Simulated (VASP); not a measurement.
**IrRh2: single point with PBE**

Crystal: IrRh2.

```xyz
6
Lattice="2.7314 0.0000 0.0000 -1.3657 2.3655 0.0000 0.0000 0.0000 13.2257" Properties=species:S:1:pos:R:3 pbc="T T T"
Ir    1.3657    0.7885    4.4003
Ir    1.3657    0.7885    8.8254
Rh    1.3657    0.7885    0.0000
Rh    0.0000    1.5770   11.0194
Rh    0.0000    1.5770    2.2063
Rh    0.0000    1.5770    6.6129
```

* Program: VASP 6.6.1
* Task: single point
* Functional: PBE
* Potentials or basis: VASP PAW PBE potentials, release 64 (Ir, Rh_pv)
* Cutoff: 520 eV
* k mesh: 6 × 6 × 2
* Occupations: gaussian, width 0.1 eV
* Spin: collinear spin, ferromagnetic start
* Starting moments: [1.0, 1.0, 1.0, 1.0, 1.0, 1.0] μB
* Dipole correction: no
* Further INCAR settings: ALGO = Normal; EDIFF = 1e-06; NBANDS = 52

- Pressure: 0.6 GPa
- Largest force: 0.036 eV/Å
- Band gap on the k mesh: zero (filled and empty bands overlap)
- Net moment: 0.00 μB per cell
- Valence electrons inside the program's atomic spheres: Ir 8.28; Rh 13.73, 13.75, 13.77 (each value once)

Forces on the atoms (eV/Å):
```
Ir   0.000  0.000 -0.036
Ir   0.000  0.000  0.036
Rh   0.000  0.000  0.000
Rh   0.000  0.000 -0.019
Rh   0.000  0.000  0.019
Rh   0.000  0.000  0.000
```

Stress tensor (GPa, compression positive):
```
 2.74  0.00  0.00
 0.00  2.74  0.00
 0.00  0.00 -3.76
```

Levels at points of the mesh, in eV from the Fermi level:
Spin up:
```
           k point  band 37  band 38  band 39  band 40  band 41  band 42  band 43  band 44
(0.00, 0.00, 0.00)    -1.92    -0.99    -0.99    -0.98    -0.98     0.02     0.02     0.17
(0.50, 0.00, 0.00)     0.69     0.70     0.77     0.80     1.27     1.27     1.28     1.42
(0.00, 0.00, 0.50)    -1.57    -1.57    -0.76    -0.47    -0.47    -0.45    -0.22    -0.22
(0.50, 0.00, 0.50)     0.54     0.58     0.61     0.77     1.27     1.28     2.14     2.44
```
Spin down:
| k point | band 38 | band 39 | band 40 | band 41 | band 42 | band 43 |
| --- | --- | --- | --- | --- | --- | --- |
| (0.00, 0.00, 0.00) | -0.99 | -0.99 | -0.98 | -0.98 | 0.02 | 0.02 |
| (0.50, 0.00, 0.00) | 0.70 | 0.77 | 0.80 | 1.27 | 1.27 | 1.28 |
| (0.00, 0.00, 0.50) | -1.57 | -0.76 | -0.47 | -0.47 | -0.45 | -0.22 |
| (0.50, 0.00, 0.50) | 0.58 | 0.61 | 0.77 | 1.27 | 1.28 | 2.14 |

Run time: 120 s on 1 thread of Intel(R) Xeon(R) 6975P-C (Granite Rapids) (shared host), peak memory 0.27 GiB.

Caveat: the k points lie up to 0.44 Å⁻¹ apart, too coarse for converged energies and pressures of a metal; spin-orbit coupling is left out, which moves the levels of the heavy elements.
